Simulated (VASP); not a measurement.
The system is BP.

```xyz
2
Lattice="0.0000 2.2683 2.2683 2.2683 0.0000 2.2683 2.2683 2.2683 0.0000" Properties=species:S:1:pos:R:3 pbc="T T T"
B     0.0000    0.0000    0.0000
P     1.1342    1.1342    1.1342
```

Program: VASP 6.6.1. Alike in all runs: task single point; potentials or basis VASP PAW PBE potentials, release 64 (B, P); no spin polarisation; cell as given; smearing gaussian 0.01 eV.

Order these runs on this cell by their pressure, lowest first.
A. level PBE-based screened hybrid with 40 % exact exchange; k mesh 4 × 4 × 4; cutoff (eV) 420; grid for exact exchange (PRECFOCK) Normal; share of exact exchange 0.4; screening parameter 0.2078 1/Å
B. level PBE; k mesh 3 × 3 × 3; cutoff (eV) 500
C. level PBE0; k mesh 4 × 4 × 4; cutoff (eV) 420; grid for exact exchange (PRECFOCK) Normal; share of exact exchange 0.25

A (-2.7 GPa), C (-1.1 GPa), B (4.7 GPa).

Caveats: all runs use coarse meshes; the PAW data sets were made with another functional, which shifts forces and pressure a little (at least some runs).

Run times: 3 timed runs behind this (inputs of 2 atoms) took 2.5 to 72 s of wall time each, on one MPI rank of AMD EPYC 7R43 (Zen 3). Of these: PBE single point, 2.5 s; PBE0 single point, 57 s. Each time covers all that its run computed. The hosts were shared with other jobs, which can slow a run.
